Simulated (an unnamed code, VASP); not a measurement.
**One calculation of Al2Cu, two programs**

```xyz
3
Lattice="4.3252 0.0000 0.0000 0.0000 4.3252 0.0000 0.0000 0.0000 2.9719" Properties=species:S:1:pos:R:3 pbc="T T T"
Al    2.1626    0.0000    1.4860
Al    0.0000    2.1626    1.4860
Cu    0.0000    0.0000    0.0000
```

Alike in both runs: task single point; functional LDA; k mesh 10 × 10 × 14; occupations gaussian, width 0.15 eV; no spin polarisation.

```csv
,VASP,unnamed code
version,VASP 6.6.1,unnamed code
potentials or method,"VASP PAW LDA potentials, release 64 (Al, Cu), cutoff 520 eV","scalar-relativistic, plane waves, PAW"
valence electrons in the cell,17,25
```

|  | VASP | unnamed code | unnamed code less VASP |
| --- | --- | --- | --- |
| gap on the k mesh at the Fermi level (eV) | none | none | - |
| pressure (GPa) | -12.2 | -12.5 | -0.27 |
| traceless stress, the component that is largest in VASP (GPa) | -0.11 | -0.08 | +0.028 |

LDA's correlation is that of Perdew and Zunger in VASP and of Perdew and Wang (1992) in the unnamed code. A gap of «none» marks a metal or a gap that the smearing closes. VASP's potentials hold 17 valence electrons a cell and the unnamed code's 25, so a difference there can come from the potentials and not from the codes.

Run times:

- unnamed code: 17 s of wall time on 2 threads of an Arm Neoverse N1, started by `dft run input.yaml --threads 2 --pin off --max-ram 4096MiB --backend cpu --events-out ev --progress --plain --runs-dir out`.

Each run was timed once on a host shared with other jobs, which can slow it. A time includes anything else that the run computed. The unnamed code was a development build.
